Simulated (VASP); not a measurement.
Here is a VASP 6.6.1 calculation.

Contents of POSCAR:

```
P
1.0
    0.0000000000      1.9381902623      1.9381902623
    1.9381902623      0.0000000000      1.9381902623
    1.9381902623      1.9381902623      0.0000000000
P
1
Direct
    0.0000000000      0.0000000000      0.0000000000
```

Contents of INCAR.step1:

```
SYSTEM = P
  ALGO = Normal
  EDIFF = 1E-5
  ENCUT = 550
  GGA = PE
  GGA_COMPAT = .False.
  ISMEAR = -1
  LASPH = .True.
  LCHARG = .False.
  LREAL = .False.
  LWAVE = .True.
  NBANDS = 8
  NELM = 120
  PREC = Accurate
  SIGMA = 0.05
```

File INCAR.step2:

```
SYSTEM = P
  ALGO = Normal
  EDIFF = 1E-6
  ENCUT = 550
  GGA_COMPAT = .False.
  ISIF = 2
  ISMEAR = -1
  ISTART = 1
  LASPH = .True.
  LCHARG = .False.
  LMIXTAU = .True.
  LREAL = .False.
  LWAVE = .False.
  METAGGA = R2SCAN
  NBANDS = 8
  NELM = 120
  PREC = Accurate
  SIGMA = 0.05
```

Contents of KPOINTS:

```
k-points
0
Gamma
  20 20 20
  0 0 0
```

Potentials or basis: VASP PAW PBE potentials, release 64 (P).

Command:

```sh
$ cat potpaw_PBE.64/P/POTCAR > POTCAR
$ cp INCAR.step1 INCAR
$ mpirun -np 1 vasp_std > vasp.out
$ cp INCAR.step2 INCAR
$ mpirun -np 1 vasp_std > vasp.out
```

Task: Estimate the band gap on the k mesh.

Result: Zero (an odd number of electrons rules out a gap without spin polarisation).

Task: What does it give for the pressure?

Result: 0.9 GPa.

Caveat: the PAW data sets were made with another functional, which shifts forces and pressure a little; an odd number of electrons without spin polarisation forces a metal; a magnetic or distorted state may lie lower.

Timing: the r2SCAN single point behind this took 43 s on one MPI rank of Intel Xeon 8481C. The host was shared with other jobs.
